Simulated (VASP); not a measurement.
A run of VASP 6.6.1 is set up as follows.

Contents of POSCAR:

```
InSb
1.0
   -0.1040675326      3.2738308755      3.2738308755
    3.2738308755     -0.1040675326      3.2738308755
    3.2738308755      3.2738308755     -0.1040675326
In Sb
1 1
Direct
   -0.0025395477     -0.0025395477     -0.0025395477
    0.2525395477      0.2525395477      0.2525395477
```

INCAR.step1

```
SYSTEM = InSb
ALGO = Normal
EDIFF = 1E-5
ENCUT = 550
GGA = PE
GGA_COMPAT = .FALSE.
ISMEAR = -1
LASPH = .TRUE.
LCHARG = .FALSE.
LREAL = .FALSE.
LWAVE = .TRUE.
NBANDS = 21
NELM = 120
PREC = Accurate
SIGMA = 0.02
```

Contents of INCAR.step2:

```
SYSTEM = InSb
ALGO = Normal
EDIFF = 1E-6
ENCUT = 550
GGA_COMPAT = .FALSE.
ISIF = 2
ISMEAR = -1
ISTART = 1
LASPH = .TRUE.
LCHARG = .FALSE.
LMIXTAU = .TRUE.
LREAL = .FALSE.
LWAVE = .FALSE.
METAGGA = R2SCAN
NBANDS = 21
NELM = 120
PREC = Accurate
SIGMA = 0.02
```

The input KPOINTS:

```
k-points
0
G
  6 6 6
  0 0 0
```

Potentials or basis: VASP PAW PBE potentials, release 64 (In_d, Sb_d_GW).

Launch:

```console
$ cat potpaw_PBE.64/In_d/POTCAR potpaw_PBE.64/Sb_d_GW/POTCAR > POTCAR
$ cp INCAR.step1 INCAR
$ mpirun -np 1 vasp_std > vasp.out
$ cp INCAR.step2 INCAR
$ mpirun -np 1 vasp_std > vasp.out
```

Problem. What does it give for the band gap on the k mesh?

Solution. 0.30 eV.

Problem. Predict the pressure.

Solution. -1.6 GPa.

Stress tensor (GPa, compression positive):
```
-1.65  0.81  0.81
 0.81 -1.65  0.81
 0.81  0.81 -1.65
```

Caveat: the cell differs from its parent crystal (epitaxial 111 strain +3.0%); semilocal functionals underestimate gaps, and a narrow one can read as zero; the PAW data sets were made with another functional, which shifts forces and pressure a little; spin-orbit coupling is left out, which moves the levels of the heavy elements. A k mesh can miss the band edges.

Time and hardware: the r2SCAN single point behind this (2 atoms in its input) took 1.8 min of wall time on one MPI rank of Intel Xeon 6975P-C (Granite Rapids). The host was shared with other jobs.
